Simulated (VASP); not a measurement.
Zn, 2 atoms in the cell. It takes space group P6_3/mmc (No. 194, hexagonal). The conventional cell has a = 2.665 Å, b = 2.665 Å, c = 4.947 Å, α = 90.00°, β = 90.00°, γ = 120.00°. Zn (site symmetry -6m2) has 12 Zn at 2.66 to 2.91 Å within 3.5 Å. 

- Program: VASP 6.6.1
- Task: relaxation of cell and atoms
- Functional: PBE
- Potentials or basis: VASP PAW PBE potentials, release 64 (Zn)
- Cutoff: 600 eV
- k mesh: 18 × 18 × 8
- Occupations: gaussian, width 0.1 eV
- Spin: no spin polarisation
- Dipole correction: no
- Further INCAR settings: ALGO = Normal; EDIFF = 1e-06; IBRION = 2; EDIFFG = -0.005; NSW = 100; ISIF = 3

Potentials or basis: VASP PAW PBE potentials, release 64 (Zn).

Command:

```bash
$ cat potpaw_PBE.64/Zn/POTCAR > POTCAR
$ mpirun -np 1 vasp_std > vasp.out
```

Hardware: 1 thread of Intel(R) Xeon(R) Platinum 8275CL CPU @ 3.00GHz (Skylake/Cascade Lake), on a shared host.

Question: Estimate the wall time of this run.

Answer: It took 12 min on 1 thread of Intel(R) Xeon(R) Platinum 8275CL CPU @ 3.00GHz (Skylake/Cascade Lake), on a shared host, peak memory 0.24 GiB. Counts: scf iterations 123, k points 185, ion steps 22.
